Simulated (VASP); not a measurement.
Wanted: the native input for a VASP 6.6.1 run.

- Task: single point
- Functional: PBE
- Potentials or basis: VASP PAW PBE potentials, release 64 (Sc_sv, In_d, Sb, P)
- Cutoff: 520 eV
- k mesh: 4 × 4 × 4
- Occupations: gaussian, width 0.1 eV
- Spin: no spin polarisation
- Dipole correction: no
- Further INCAR settings: ALGO = Fast; EDIFF = 1e-06; NBANDS = 31

The structure of ScInSbP3 lies in POSCAR:

```
ScInSbP3
1.0
    4.9658671769      0.0000000000      0.0000000000
    0.0000000000      4.9658671769      0.0000000000
    0.0000000000      0.0000000000      5.8169928725
Sc In Sb P
1 1 1 3
Direct
    0.0000000000      0.0000000000      0.0000000000
    0.5000000000      0.5000000000      0.5000000000
    0.0000000000      0.0000000000      0.5000000000
    0.0000000000      0.5000000000      0.0000000000
    0.5000000000      0.0000000000      0.0000000000
    0.5000000000      0.5000000000      0.0000000000
```

The cell was generated, and may not be a known phase.

The input as run:

INCAR

```
ALGO = Fast
EDIFF = 1E-6
ENCUT = 520
GGA = PE
ISIF = 2
ISMEAR = 0
LASPH = True
LCHARG = False
LREAL = False
LWAVE = False
NBANDS = 31
NELM = 60
PREC = Accurate
SIGMA = 0.1
```

KPOINTS

```
k-points
0
Gamma
  4 4 4
```

Potentials or basis: VASP PAW PBE potentials, release 64 (Sc_sv, In_d, Sb, P).

The run is started by

```bash
$ cat potpaw_PBE.64/Sc_sv/POTCAR potpaw_PBE.64/In_d/POTCAR potpaw_PBE.64/Sb/POTCAR potpaw_PBE.64/P/POTCAR > POTCAR
$ mpirun -np 1 vasp_std > vasp.out
```

It gave:

The pressure is -0.1 GPa and the band gap on the k mesh is zero (bands 22 and 23 overlap by 0.86 eV).

Caveat: spin-orbit coupling is left out, which moves the levels of the heavy elements.

Run time: 2.4 min on 1 thread of Oxide Virtual Turin-like Processor, on a shared host, peak memory 0.28 GiB.
